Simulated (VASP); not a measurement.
Wanted: the native input for a VASP 6.6.1 run.

| Quantity | Value |
| --- | --- |
| Task | single point |
| Functional | r2SCAN |
| Potentials or basis | VASP PAW PBE potentials, release 64 (Mg, Se) |
| Cutoff | 660 eV |
| k mesh | 7 × 7 × 7 |
| Occupations | gaussian, width 0.01 eV |
| Spin | no spin polarisation |
| Dipole correction | no |
| Further INCAR settings | ALGO = Normal; EDIFF = 1e-06; NBANDS = 11 |

The system is MgSe.

```
Mg Se
1.0
     0.00000    2.96890    2.96890
     2.96890    0.00000    2.96890
     2.96890    2.96890    0.00000
Mg Se
1 1
Direct
  0.00000 0.00000 0.00000
  0.25000 0.25000 0.25000
```

These files were run (other wordings do the same):

POSCAR

```
MgSe
1.0
    0.0000000000      2.9689000000      2.9689000000
    2.9689000000      0.0000000000      2.9689000000
    2.9689000000      2.9689000000      0.0000000000
Mg Se
1 1
Direct
    0.0000000000      0.0000000000      0.0000000000
    0.2500000000      0.2500000000      0.2500000000
```

INCAR.step1

```
ALGO = Normal
EDIFF = 1E-5
ENCUT = 660
GGA = PE
GGA_COMPAT = False
ISMEAR = 0
LASPH = True
LCHARG = False
LREAL = False
LWAVE = True
NBANDS = 11
NELM = 120
PREC = Accurate
SIGMA = 0.01
```

INCAR.step2

```
ALGO = Normal
EDIFF = 1E-6
ENCUT = 660
GGA_COMPAT = False
ISIF = 2
ISMEAR = 0
ISTART = 1
LASPH = True
LCHARG = False
LMIXTAU = True
LREAL = False
LWAVE = False
METAGGA = R2SCAN
NBANDS = 11
NELM = 120
PREC = Accurate
SIGMA = 0.01
```

KPOINTS

```
k-points
0
Gamma
  7 7 7
```

Potentials or basis: VASP PAW PBE potentials, release 64 (Mg, Se).

Command:

```bash
$ cat potpaw_PBE.64/Mg/POTCAR potpaw_PBE.64/Se/POTCAR > POTCAR
$ cp INCAR.step1 INCAR
$ mpirun -np 1 vasp_std > vasp.out
$ cp INCAR.step2 INCAR
$ mpirun -np 1 vasp_std > vasp.out
```

It gave:

- Pressure: 0.0 GPa
- Band gap on the k mesh: 3.34 eV, direct

Caveat: the PAW data sets were made with another functional, which shifts forces and pressure a little.

It took 2.8 min on 1 thread of Intel Xeon 8259CL, on a shared host, peak memory 0.22 GiB.
